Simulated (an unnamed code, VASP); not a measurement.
H2C: VASP beside the unnamed code

```
C H
1.0
     8.44864    0.00000    0.00000
    -4.22432    7.31673    0.00000
     0.00000    0.00000   26.53906
C H
6 12
Direct
  0.62158 0.09673 0.62007
  0.61080 0.91810 0.63676
  0.43381 0.75109 0.61872
  0.26426 0.75957 0.63489
  0.27597 0.93879 0.61841
  0.45266 0.10619 0.63639
  0.63210 0.10637 0.57844
  0.74695 0.21526 0.63456
  0.73004 0.91177 0.62264
  0.61690 0.91547 0.67830
  0.43684 0.74572 0.57700
  0.42576 0.62406 0.63217
  0.14011 0.64219 0.61934
  0.25129 0.74787 0.67633
  0.15579 0.94514 0.63159
  0.27098 0.94116 0.57665
  0.45044 0.11369 0.67790
  0.46052 0.23215 0.62197
```

Alike in both runs: task single point; functional PBE; dispersion D3(BJ); k mesh 3 × 3 × 1; occupations gaussian, width 0.1 eV; no spin polarisation.

|  | VASP | unnamed code |
| --- | --- | --- |
| version | VASP 6.6.1 | unnamed code |
| potentials or method | VASP PAW PBE potentials, release 64 (C, H) | scalar-relativistic, plane waves, PAW |
| plane-wave cutoff (eV) | 520 | 420 |
| valence electrons in the cell | 36 | 36 |

VASP gave:

- gap on the k mesh at the Fermi level (eV): 5.86
- rms of the force components (eV/Å): 0.075

Question: Estimate the unnamed code's values.

Answer: gap on the k mesh at the Fermi level (eV): 5.86; rms of the force components (eV/Å): 0.077.

Atom by atom the forces differ by 0.012 eV/Å (rms over components).

How long it took:

|  | VASP | unnamed code |
| --- | --- | --- |
| wall time | not given | 5.7 s |
| run on | 1 core | 4 threads |
| processor | virtual AMD Turin | Intel Xeon 6975P-C (Granite Rapids) |
| launch command | `mpirun -np 1 vasp_std > vasp.out` | `dft run input.yaml --threads 4 --pin off --max-ram 10240MiB --backend cpu --events-out ev --progress --plain --runs-dir out` |

Each time is that of a single run on a shared host, so it is rough. A run may also have computed things that aren't shown. The unnamed code was a development build. These times show the scale of the cost.
